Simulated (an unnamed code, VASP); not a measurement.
One calculation of LuZrBr6, two programs

```
CELL_PARAMETERS angstrom
5.36782 0.00000 0.00000
-2.68391 4.64867 0.00000
0.00000 0.00000 10.86244
ATOMIC_POSITIONS crystal
Lu 0.00000 0.00000 0.00000
Zr 0.00000 0.00000 0.50000
Br 0.39523 0.00000 0.68569
Br 0.00000 0.39523 0.68569
Br 0.60477 0.60477 0.68569
Br 0.39523 0.00000 0.31431
Br 0.00000 0.39523 0.31431
Br 0.60477 0.60477 0.31431
```

Alike in both runs: task relaxation of cell and atoms; functional PBE; k mesh 6 × 6 × 2; occupations gaussian, width 0.1 eV; no spin polarisation.

|  | VASP | unnamed code |
| --- | --- | --- |
| version | VASP 6.6.1 | unnamed code |
| potentials or method | VASP PAW PBE potentials, release 64 (Lu, Zr_sv, Br), cutoff 600 eV | scalar-relativistic, plane waves, PAW |
| valence electrons in the cell | 79 | 79 |

```csv
,VASP,unnamed code,unnamed code less VASP
"gap on the k mesh at the Fermi level, each at its own relaxed structure (eV)",none,none,-
relaxed volume (Å³/atom),39.33,41.01,+1.685
relaxed length of the cell vector where the two differ most in proportion (Å),7.164,7.317,+0.1537
```

A gap of «none» marks a metal or a gap that the smearing closes.

Spin-orbit coupling is off throughout. Noted on VASP's run: the volume moved by over 15 %.

Run times:

|  | VASP | unnamed code |
| --- | --- | --- |
| wall time | not given | 13 min |
| run on | 1 core | 1 thread |
| processor | Intel Xeon 6975P-C (Granite Rapids) | Intel Xeon at 2.5 GHz (Skylake/Cascade Lake) |
| launch command | `mpirun -np 1 vasp_std > vasp.out` | `dft run input.yaml --threads 1 --pin off --max-ram 2560MiB --backend cpu --events-out ev --progress --plain --runs-dir out` |

Each run was timed once on a host shared with other jobs, which can slow it. The unnamed code's time covers its whole relaxation, of 17 steps. The unnamed code was a development build. These times show the scale of the cost.
